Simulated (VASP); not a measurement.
PbS:

```
Pb S
1.0
     3.65366    0.00000    0.00000
     0.00000    3.65366    0.00000
     0.00000    0.00000    3.65366
Pb S
1 1
Direct
  0.00000 0.00000 0.00000
  0.50000 0.50000 0.50000
```

```yaml
Program: VASP 6.6.1
Task: relaxation of cell and atoms
Functional: PBE
Dispersion: D4
Potentials_or_basis: VASP PAW PBE potentials, release 64 (Pb_d, S)
Cutoff: 600 eV
k_mesh: 7 × 7 × 7
Occupations: fermi-dirac, width 0.05 eV
Spin: no spin polarisation
```

At the start: pressure -2.2 GPa; volume 24.39 Å³/atom.

**Question.** Where does the relaxation end?

**Answer.** Over 3 steps the energy falls by 7.4 meV/atom and the volume is 23.35 Å³/atom (-4.3 %); space group Pm-3m (No. 221, to 0.05 Å).

Step by step:
| step | energy change (eV) | largest force (eV/Å) | pressure (GPa) | volume (Å³) |
| --- | --- | --- | --- | --- |
| 1 | 0.0000 | 0.0000 | -2.22 | 48.77 |
| 2 | -0.0145 | 0.0000 | 0.32 | 46.43 |
| 3 | -0.0148 | 0.0000 | 0.00 | 46.70 |

Final structure:
```
Pb S
1.0
     3.60111    0.00000    0.00000
     0.00000    3.60111    0.00000
     0.00000    0.00000    3.60111
Pb S
1 1
Direct
  0.00000 0.00000 0.00000
  0.50000 0.50000 0.50000
```

Caveat: pairwise dispersion overbinds metals, which lowers pressure and volume.

The PBE+D4 cell relaxation behind this (2 atoms in its input) took 19 s of wall time on one MPI rank of Intel Xeon 6975P-C (Granite Rapids). The command was `mpirun -np 1 vasp_std > vasp.out`. The host was shared, so the time is rough.
